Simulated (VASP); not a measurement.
# MgSi10N16 (a cell with a defect) in VASP: a series of runs

The runs below take MgSi10N16 (a cell with a defect) through single point, with PBE.

Program: VASP 6.6.1. These are calculated values, not measurements. Logs are shortened: lines on timing, memory, paths and dates and some standing lists are left out, and cuts for length are marked.

### Step 1. The cell of the first run

The cell holds a defect, 27 atoms: a = 7.663 Å, b = 7.663 Å, c = 5.852 Å, α = 90.00°, β = 90.00°, γ = 120.00°.

### Step 2. Single point, PBE

File INCAR:

```
SYSTEM = MgSi10N16
  PREC = Accurate
  ENCUT = 520
  EDIFF = 1E-6
  ISMEAR = -1
  SIGMA = 0.01
  LREAL = .FALSE.
  LASPH = .TRUE.
  NELM = 120
  ALGO = Normal
  ISIF = 2
  LWAVE = .FALSE.
  LCHARG = .FALSE.
  GGA = PE
  NBANDS = 80
  NELECT = 126.0
  GGA_COMPAT = .FALSE.
```

File KPOINTS:

```
Automatic mesh
0
G
  1 1 1
  0 0 0
```

File POSCAR:

```
MgSi10N16
1.0
    7.6633883300      0.0000000000      0.0000000000
   -3.8316941700      6.6366889800      0.0000000000
    0.0000000000      0.0000000000      5.8522780000
Si Mg N
10 1 16
Direct
    0.2066155230      0.8322681327      0.3823193500
    0.8208457781      0.5809871835      0.1254225651
    0.1856592279      0.4172269884      0.3770854023
    0.5710578063      0.7245215944      0.3750173672
    0.7750952324      0.1547303340      0.1254546563
    0.2066351505      0.8322998924      0.8685545349
    0.8061593722      0.5700659562      0.6254360921
    0.1856783393      0.4172257919      0.8738992325
    0.5710568844      0.7245370118      0.8758890178
    0.7631319841      0.1585493204      0.6254584495
    0.4121500259      0.2362326209      0.1255693231
    0.3200785954      0.6809813707      0.3754392637
    0.6989997645      0.3265200275      0.1253619002
    0.9507823312      0.6478613966      0.3783720832
    0.2450601797      0.9448373248      0.1254445490
    0.6967904314      0.7217536912      0.1254549904
    0.4090962702      0.4205916997      0.3641717523
    0.0456652723      0.3024883036      0.1254874802
    0.6971576038      0.0149869447      0.3756183700
    0.3200749404      0.6809842850      0.8754368444
    0.6697803494      0.3173300336      0.6253698025
    0.9507899823      0.6478784320      0.8724867508
    0.2520342836      0.9530643669      0.6254274966
    0.6874046039      0.7149765927      0.6254566085
    0.4091269205      0.4206096670      0.8869150173
    0.0405984848      0.3130235141      0.6254880544
    0.6971298878      0.0149864184      0.8753037585
```

Potentials or basis: VASP PAW PBE potentials, release 64 (Si, Mg, N).

Started as:

```sh
cat potpaw_PBE.64/Si/POTCAR potpaw_PBE.64/Mg/POTCAR potpaw_PBE.64/N/POTCAR > POTCAR
mpirun -np 1 vasp_gam > vasp.out
```

OUTCAR:

```text
SYSTEM = MgSi10N16
   PREC = Accurate
   ENCUT = 520
   EDIFF = 1E-6
   ISMEAR = -1
   LREAL = .FALSE.
   LASPH = .TRUE.
   NELM = 120
   ISIF = 2
   GGA = PE
   NELECT = 126.0

 ion  position               nearest neighbor table
   1  0.207  0.832  0.382-  23 1.64  15 1.68  14 1.75  12 1.76   6 2.85   2 3.00   6 3.01   7 3.05
                            11 3.07   3 3.10
   2  0.821  0.581  0.125-  13 1.69  22 1.71  14 1.71  16 1.76  11 2.92   7 2.93   7 2.93   1 3.00
                             6 3.00   9 3.02   4 3.02   5 3.11
   3  0.186  0.417  0.377-  17 1.70  12 1.75  26 1.76  18 1.77   4 2.70   8 2.91   8 2.94  11 3.08
                             1 3.10   5 3.13
   4  0.571  0.725  0.375-  24 1.74  16 1.76  12 1.78  19 1.93  17 2.02   3 2.70   9 2.92   9 2.93
                             7 2.99   2 3.02
   5  0.775  0.155  0.125-  13 1.69  27 1.73  19 1.73  18 1.80  10 2.93  10 2.93   2 3.11   8 3.13
                             3 3.13  11 3.14
   6  0.207  0.832  0.869-  23 1.64  15 1.68  22 1.75  20 1.76   1 2.85   2 3.00   1 3.01   7 3.05
                            11 3.07   8 3.10
   7  0.806  0.570  0.625-  21 1.68  22 1.74  14 1.74  24 1.75   2 2.93   2 2.93   4 2.99   9 2.99
                            10 3.00   1 3.05   6 3.05
   8  0.186  0.417  0.874-  25 1.70  20 1.75  26 1.76  18 1.77   9 2.70   3 2.91   3 2.94  11 3.08
                             6 3.10   5 3.13
   9  0.571  0.725  0.876-  24 1.74  16 1.76  20 1.78  27 1.93  25 2.02   8 2.70   4 2.92   4 2.93
                             7 2.99   2 3.02
  10  0.763  0.159  0.625-  21 1.69  19 1.75  27 1.75  26 1.85   5 2.93   5 2.93   7 3.00
  11  0.412  0.236  0.126-  15 1.94  13 1.95  17 1.99  25 2.00   2 2.92   1 3.07   6 3.07   3 3.08
                             8 3.08   5 3.14
  12  0.320  0.681  0.375-   3 1.75   1 1.76   4 1.78
  13  0.699  0.327  0.125-   5 1.69   2 1.69  11 1.95
  14  0.951  0.648  0.378-   2 1.71   7 1.74   1 1.75
  15  0.245  0.945  0.125-   6 1.68   1 1.68  11 1.94
  16  0.697  0.722  0.125-   4 1.76   9 1.76   2 1.76
  17  0.409  0.421  0.364-   3 1.70  11 1.99   4 2.02
  18  0.046  0.302  0.125-   3 1.77   8 1.77   5 1.80
  19  0.697  0.015  0.376-   5 1.73  10 1.75   4 1.93
  20  0.320  0.681  0.875-   8 1.75   6 1.76   9 1.78
  21  0.670  0.317  0.625-   7 1.68  10 1.69
  22  0.951  0.648  0.872-   2 1.71   7 1.74   6 1.75
  23  0.252  0.953  0.625-   6 1.64   1 1.64
  24  0.687  0.715  0.625-   4 1.74   9 1.74   7 1.75
  25  0.409  0.421  0.887-   8 1.70  11 2.00   9 2.02
  26  0.041  0.313  0.625-   3 1.76   8 1.76  10 1.85
  27  0.697  0.015  0.875-   5 1.73  10 1.75   9 1.93

  LATTYP: Found a hexagonal cell.
 ALAT       =     7.6633883300
 C/A-ratio  =     0.7636671597

  Lattice vectors:

 A1 = (   7.6633883300,   0.0000000000,   0.0000000000)
 A2 = (  -3.8316941700,   6.6366889800,   0.0000000000)
 A3 = (   0.0000000000,   0.0000000000,   5.8522780000)

Analysis of symmetry for initial positions (statically):
=====================================================================
 Subroutine PRICEL returns:
 Original cell was already a primitive cell.

 Routine SETGRP: Setting up the symmetry group for a
 hexagonal supercell.

 Subroutine GETGRP returns: Found  1 space group operations
 (whereof  1 operations were pure point group operations)
 out of a pool of 24 trial point group operations.

The static configuration has the point symmetry C_1 .

Analysis of symmetry for dynamics (positions and initial velocities):
=====================================================================
 Subroutine PRICEL returns:
 Original cell was already a primitive cell.

 Routine SETGRP: Setting up the symmetry group for a
 hexagonal supercell.

 Subroutine GETGRP returns: Found  1 space group operations
 (whereof  1 operations were pure point group operations)
 out of a pool of 24 trial point group operations.

The dynamic configuration has the point symmetry C_1 .

 Subroutine INISYM returns: Found  1 space group operations
 (whereof  1 operations are pure point group operations),
 and found     1 'primitive' translations

----------------------------------------------------------------------------------------

                                     Primitive cell

  volume of cell :     297.6441

  direct lattice vectors                    reciprocal lattice vectors
     7.663388330  0.000000000  0.000000000     0.130490582  0.075338772  0.000000000
    -3.831694170  6.636688980  0.000000000     0.000000000  0.150677545  0.000000000
     0.000000000  0.000000000  5.852278000     0.000000000  0.000000000  0.170873632

  length of vectors
     7.663388330  7.663388339  5.852278000     0.150677545  0.150677545  0.170873632

  position of ions in fractional coordinates (direct lattice)
     0.206615523  0.832268133  0.382319350
     0.820845778  0.580987183  0.125422565
     0.185659228  0.417226988  0.377085402
     0.571057806  0.724521594  0.375017367
     0.775095232  0.154730334  0.125454656
     0.206635150  0.832299892  0.868554535
[... 19 lines left out ...]
     0.040598485  0.313023514  0.625488054
     0.697129888  0.014986418  0.875303759

  ion indices of the primitive-cell ions
   primitive index   ion index
                 1           1
                 2           2
                 3           3
                 4           4
                 5           5
                 6           6
[... 19 lines left out ...]
                26          26
                27          27

----------------------------------------------------------------------------------------

 KPOINTS: Automatic mesh

Automatic generation of k-mesh.
 Grid dimensions read from file:
 generate k-points for:    1    1    1

 Generating k-lattice:

  Cartesian coordinates                     Fractional coordinates (reciprocal lattice)
     0.130490582  0.075338772  0.000000000     1.000000000  0.000000000  0.000000000
     0.000000000  0.150677545  0.000000000     0.000000000  1.000000000  0.000000000
     0.000000000  0.000000000  0.170873632     0.000000000  0.000000000  1.000000000

  Length of vectors
     0.150677545  0.150677545  0.170873632

  Shift w.r.t. Gamma in fractional coordinates (k-lattice)
     0.000000000  0.000000000  0.000000000

 Subroutine IBZKPT returns following result:
 ===========================================

 Found      1 irreducible k-points:

 Following reciprocal coordinates:
            Coordinates               Weight
  0.000000  0.000000  0.000000      1.000000
   k-points           NKPTS =      1   k-points in BZ     NKDIM =      1   number of bands    NBANDS=     80
   number of dos      NEDOS =    301   number of ions     NIONS =     27
   total plane-waves  NPLWV = 172800
   dimension x,y,z NGX =    60 NGY =   60 NGZ =   48
   dimension x,y,z NGXF=   120 NGYF=  120 NGZF=   96
   ions per type =              10   1  16
   NGX,Y,Z   is equivalent  to a cutoff of  13.02, 13.02, 13.64 a.u.
   NGXF,Y,Z  is equivalent  to a cutoff of  26.03, 26.03, 27.27 a.u.
 SYSTEM =  MgSi10N16
   PREC   = accura    normal or accurate (medium, high low for compatibility)
   ISTART =      0    job   : 0-new  1-cont  2-samecut
   ICHARG =      2    charge: 1-file 2-atom 10-const
   ISPIN  =      1    spin polarized calculation?
   LNONCOLLINEAR =      F non collinear calculations
   LSORBIT =      F    spin-orbit coupling
   LASPH  =      T    aspherical Exc in radial PAW
   ENCUT  =  520.0 eV  38.22 Ry    6.18 a.u.  14.25 14.25 10.88*2*pi/ulx,y,z
   NELM   =    120;   NELMIN=  2; NELMDL= -5     # of ELM steps
   EDIFF  = 0.1E-05   stopping-criterion for ELM
   LREAL  =      F    real-space projection
   EDIFFG = 0.1E-04   stopping-criterion for IOM
   NSW    =      0    number of steps for IOM
   IBRION =     -1    ionic relax: 0-MD 1-quasi-New 2-CG
   NFREE  =      0    steps in history (QN), initial steepest desc. (CG)
   ISIF   =      2    stress and relaxation
   ISYM   =      2    0-nonsym 1-usesym 2-fastsym
   POTIM  = 0.5000    time-step for ionic-motion
   TEBEG  =    0.0;   TEEND  =   0.0 temperature during run
   PSTRESS=    0.0 pullay stress
   NELECT =     126.0000    total number of electrons
   NUPDOWN=      -1.0000    fix difference up-down
   EMIN   =  10.00;   EMAX   =-10.00  energy-range for DOS
   EFERMI =   0.00;   METHOD = LEGACY
   ISMEAR =    -1;   SIGMA  =   0.01  broadening in eV -4-tet -1-fermi 0-gaus
   EFERMI_NEDOS =   21; number of points for ismear=-14 and -15
   IALGO  =     38    algorithm
   IMIX   =      4    mixing-type and parameters
     AMIX     =   0.40;   BMIX     =  1.00
     AMIX_MAG =   1.60;   BMIX_MAG =  1.00
  volume/ion in A,a.u.               =      11.02        74.39
  Fermi-wavevector in a.u.,A,eV,Ry     =   1.229228  2.322905 20.558438  1.511003
  Thomas-Fermi vector in A             =   2.364124
   LORBIT       =      0    0 simple, 1 ext, 2 COOP (PROOUT), +10 PAW based schemes
   GGA     = PE    functional components
[... 5 lines left out ...]
 non-spin polarized calculation
  energy-cutoff  :      520.00
  volume of cell :      297.64
 maximum number of plane-waves:      3980
 NGX is ok and might be reduce to    60
   NGX = 29   NGY = 29   NGZ = 21

 number of electron     125.9999994 magnetization

 Free energy of the ion-electron system (eV)
  ---------------------------------------------------
  ext. energy  EPLUGINS =         0.00000000
  ---------------------------------------------------
  free energy    TOTEN  =      -177.43777844 eV

  energy without entropy =     -177.43777841  energy(sigma->0) =     -177.43777842

 E-fermi :   6.0432     XC(G=0): -10.6124

 val. band max:        5.8729805813   @ k =   0.0000   0.0000   0.0000
 cond. band min:       6.2133443434   @ k =   0.0000   0.0000   0.0000
 fundamental gap:      0.3403637621
 Fermi energy:         6.0431739471

 k-point     1 :       0.0000    0.0000    0.0000
  band No.  band energies     occupation
      1     -12.4554      2.00000
      2     -11.2032      2.00000
      3     -10.6922      2.00000
      4     -10.5706      2.00000
      5     -10.3844      2.00000
      6      -9.8866      2.00000
[... 67 lines left out ...]
     74      11.6134      0.00000
     75      12.0248      0.00000
 [bands above 75 left out]

------------------------ aborting loop because EDIFF is reached ----------------------------------------

  FORCE on cell =-STRESS in cart. coord.  units (eV):
  Direction    XX          YY          ZZ          XY          YZ          ZX
  --------------------------------------------------------------------------------------
  -------------------------------------------------------------------------------------
  Total       49.3912019     42.7686081     55.9212948     -1.7918252      0.0022515      0.0002503
  in kB      265.8660787    230.2175627    301.0166748     -9.6451498      0.0121196      0.0013476
  external PRESSURE =     265.7001054 kB  Pullay stress =       0.0000000 kB

 VOLUME and BASIS-vectors are now :
 -----------------------------------------------------------------------------
  energy-cutoff  :      520.00
  volume of cell :      297.64
      direct lattice vectors                 reciprocal lattice vectors
     7.663388330  0.000000000  0.000000000     0.130490582  0.075338772  0.000000000
    -3.831694170  6.636688980  0.000000000     0.000000000  0.150677545  0.000000000
     0.000000000  0.000000000  5.852278000     0.000000000  0.000000000  0.170873632

 POSITION                                       TOTAL-FORCE (eV/Angst)
 -----------------------------------------------------------------------------------
     -1.60562      5.52350      2.23744        -0.001588     -0.012502     -0.006475
      4.06429      3.85583      0.73401        -0.006953      0.011825      0.000417
     -0.17591      2.76901      2.20681        -0.019805     -0.012193     -0.005150
      1.60009      4.80842      2.19471         0.009995      0.012880      0.000767
      5.34698      1.02690      0.73420        -0.003932     -0.008718      0.000875
     -1.60559      5.52372      5.08302        -0.002445     -0.014767      0.005895
[... 19 lines left out ...]
     -0.88829      2.07744      3.66053        -0.001837      0.004942      0.001197
      5.28495      0.09946      5.12252         0.006201      0.010669      0.003098
 -----------------------------------------------------------------------------------
    total drift:                               -0.000335     -0.001088      0.000351

  FREE ENERGIE OF THE ION-ELECTRON SYSTEM (eV)
  ---------------------------------------------------
  free  energy   TOTEN  =      -177.4377784377 eV

  energy  without entropy=     -177.4377784084  energy(sigma->0) =     -177.43777842
```

Wall time 56 s (1 thread of Intel Xeon 6975P-C (Granite Rapids), shared host); peak memory 0.38 GiB.

What came out:

```
Free energy   : -177.4378 eV
Largest force : 0.032 eV/Å
```

Forces in eV/Å, atoms in the order of the input:
```
Si  -0.002 -0.013 -0.006
Si  -0.007  0.012  0.000
Si  -0.020 -0.012 -0.005
Si   0.010  0.013  0.001
Si  -0.004 -0.009  0.001
Si  -0.002 -0.015  0.006
Si  -0.006  0.032  0.000
Si  -0.021 -0.012  0.004
Si   0.011  0.012  0.001
Si   0.004 -0.025  0.000
Mg  -0.006  0.012  0.000
N   -0.020  0.014 -0.001
N    0.028  0.002  0.003
N    0.006  0.011  0.002
N    0.006 -0.022  0.000
N    0.002 -0.022  0.000
N    0.015 -0.008  0.000
N   -0.008  0.008  0.000
N    0.005  0.012 -0.006
N   -0.020  0.014  0.002
N    0.000  0.001  0.003
N    0.007  0.012 -0.002
N    0.002 -0.006  0.000
N    0.003 -0.018  0.000
N    0.013 -0.009 -0.006
N   -0.002  0.005  0.001
N    0.006  0.011  0.003
```

Caveat: the k points lie up to 1.07 Å⁻¹ apart; the cell carries a net charge on a neutralising background, which shifts energy and pressure; the cell is charged against a uniform background, so pressure and absolute levels hang on convention.

### Step 3. Single point, PBE

File INCAR:

```
PREC = Accurate
ENCUT = 520
EDIFF = 1E-6
ISMEAR = -1
SIGMA = 0.01
LREAL = F
LASPH = T
NELM = 120
ALGO = Normal
ISIF = 2
LWAVE = F
LCHARG = T
GGA = PE
LELF = T
LVHAR = T
NBANDS = 80
NELECT = 126.0
GGA_COMPAT = F
```

File KPOINTS:

```
regular mesh
0
Gamma
  1 1 1
```

File POSCAR:

```
MgSi10N16
1.0
    7.6633883300      0.0000000000      0.0000000000
   -3.8316941700      6.6366889800      0.0000000000
    0.0000000000      0.0000000000      5.8522780000
Si Mg N
10 1 16
Direct
    0.2063742874      0.8305582999      0.3680224819
    0.8058997824      0.5681167472      0.1248489128
    0.1854552258      0.4154793590      0.3736620379
    0.5708145317      0.7226784166      0.3754405895
    0.7628829437      0.1568700105      0.1250809679
    0.2064083921      0.8304783208      0.8819083265
    0.8207900955      0.5792919035      0.6248321188
    0.1855821328      0.4154466763      0.8767721384
    0.5711522177      0.7230233802      0.8745604460
    0.7750444845      0.1529981940      0.6249842863
    0.4120969930      0.2342510362     -0.3745540068
    0.3198190540      0.6791802452      0.3749034475
    0.6693182638      0.3154422867      0.1245618082
    0.9506145223      0.6459157297      0.3718189313
    0.2517022431      0.9513981223      0.1249452015
    0.6872821391      0.7131404493      0.1250129773
    0.4090262904      0.4190248891      0.3869564026
    0.0404501099      0.3110978992      0.1251959353
    0.6967357022      0.0132635877      0.3748976068
    0.3200330662      0.6792191403      0.8751803461
    0.6990770583      0.3248191495      0.6246451899
    0.9506280064      0.6458637380      0.8778724846
    0.2445784243      0.9428921560      0.6250492714
    0.6968156974      0.7202077547      0.6249900341
    0.4089217454      0.4187168902      0.8636217096
    0.0455521628      0.3005614226      0.6251613167
    0.6970452696      0.0132864500      0.8752213790
```

Potentials or basis: VASP PAW PBE potentials, release 64 (Si, Mg, N).

Started as:

```sh
cat potpaw_PBE.64/Si/POTCAR potpaw_PBE.64/Mg/POTCAR potpaw_PBE.64/N/POTCAR > POTCAR
mpirun -np 1 vasp_gam > vasp.out
```

It took 53 s on 1 thread of Intel Xeon 6975P-C (Granite Rapids), shared host; peak memory 0.38 GiB.

Results (log left out):

```
Free energy   : -177.4375 eV
Largest force : 0.039 eV/Å
```

Forces on the atoms (eV/Å):
```
Si   0.004 -0.022  0.007
Si  -0.007  0.029 -0.001
Si  -0.018 -0.022 -0.003
Si   0.015  0.016  0.001
Si   0.006 -0.028 -0.005
Si   0.002 -0.028  0.003
Si  -0.008 -0.001  0.005
Si  -0.034 -0.019 -0.003
Si   0.003  0.011  0.006
Si  -0.010 -0.012  0.007
Mg  -0.001  0.022 -0.011
N   -0.023  0.030  0.007
N    0.012  0.005  0.014
N    0.003  0.018  0.007
N    0.006 -0.009 -0.001
N   -0.008 -0.014  0.002
N    0.023 -0.017 -0.008
N   -0.010  0.014  0.002
N    0.015  0.002 -0.005
N   -0.028  0.023 -0.007
N    0.010  0.004  0.009
N    0.004  0.020  0.000
N    0.013 -0.017 -0.018
N    0.012 -0.027  0.000
N    0.028  0.000 -0.001
N   -0.011  0.015  0.003
N    0.005  0.009 -0.010
```

Levels at points of the mesh, in eV from the Fermi level:
```tsv
k point	band 59	band 60	band 61	band 62	band 63	band 64	band 65	band 66	band 67	band 68
(0.00, 0.00, 0.00)	-0.92	-0.83	-0.61	-0.23	-0.17	0.17	3.43	3.89	3.96	4.14
```

Caveat: the k points lie up to 1.07 Å⁻¹ apart; the cell carries a net charge on a neutralising background, which shifts energy and pressure; the cell is charged against a uniform background, so pressure and absolute levels hang on convention.
